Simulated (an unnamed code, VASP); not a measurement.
**InGaP2: VASP beside the unnamed code**

```xyz
4
Lattice="4.0616 0.0000 0.0000 0.0000 4.0616 0.0000 0.0000 0.0000 5.7090" Properties=species:S:1:pos:R:3 pbc="T T T"
In    2.0308    2.0308    2.8545
Ga    0.0000    0.0000    0.0000
P     2.0308    0.0000    4.4052
P     0.0000    2.0308    1.3038
```

Alike in both runs: functional PBE; k mesh 4 × 4 × 4; occupations gaussian, width 0.1 eV; no spin polarisation.

The unnamed code relaxed the structure, and its values are those at the end. VASP's run is a single point on that final structure, the one shown.

|  | VASP | unnamed code |
| --- | --- | --- |
| version | VASP 6.6.1 | unnamed code |
| potentials or method | VASP PAW PBE potentials, release 64 (In_d, Ga_d, P), cutoff 520 eV | scalar-relativistic, plane waves, PAW |
| valence electrons in the cell | 36 | 36 |

```csv
,VASP,unnamed code,unnamed code less VASP
gap on the k mesh at the Fermi level (eV),0.76,0.76,+0.004
least direct gap on the mesh (eV),0.76,0.76,+0.004
pressure (GPa),0.1,0.1,+0.01
rms of the force components (eV/Å),0.015,0.013,-0.0016
```

The functional is the same, so the differences come from potentials, cutoffs and numerics.

How long it took:

- unnamed code: 13 s of wall time on 1 thread of an AMD EPYC 7R43 (Zen 3), started by `dft run input.yaml --threads 1 --pin off --max-ram 2560MiB --backend cpu --events-out ev --progress --plain --runs-dir out`.

Each time is that of a single run on a host shared with other jobs, which can slow it. The unnamed code's time covers its whole relaxation, of 4 steps. The unnamed code was a development build.
